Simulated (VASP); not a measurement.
Au, 3 atoms in the cell. It takes space group Im-3m (No. 229, cubic). The conventional cell has a = 3.301 Å, b = 3.301 Å, c = 3.301 Å, α = 90.00°, β = 90.00°, γ = 90.00°. Au (site symmetry m-3m) has 14 Au at 2.86 to 3.30 Å within 3.8 Å. This isn't the form of Au at room conditions, which is fcc.

```yaml
Program: VASP 6.6.1
Task: relaxation of cell and atoms
Functional: PBE
Potentials_or_basis: VASP PAW PBE potentials, release 64 (Au)
Cutoff: 600 eV
k_mesh: 14 × 14 × 14
Occupations: gaussian, width 0.1 eV
Spin: no spin polarisation
Dipole_correction: no
Further_INCAR_settings: ALGO = Fast; EDIFF = 1e-07; IBRION = 2; EDIFFG = -0.015; NSW = 80; ISIF = 3
```

Potentials or basis: VASP PAW PBE potentials, release 64 (Au).

The run is started by

```console
$ cat potpaw_PBE.64/Au/POTCAR > POTCAR
$ mpirun -np 1 vasp_std > vasp.out
```

Hardware: 1 thread of Intel(R) Xeon(R) 6975P-C (Granite Rapids) (shared host).

Task: How long does it take, and how much memory?

Result: It took 36 min on 1 thread of Intel(R) Xeon(R) 6975P-C (Granite Rapids) (shared host), peak memory 0.41 GiB. Counts: scf iterations 181, k points 244, ion steps 20.
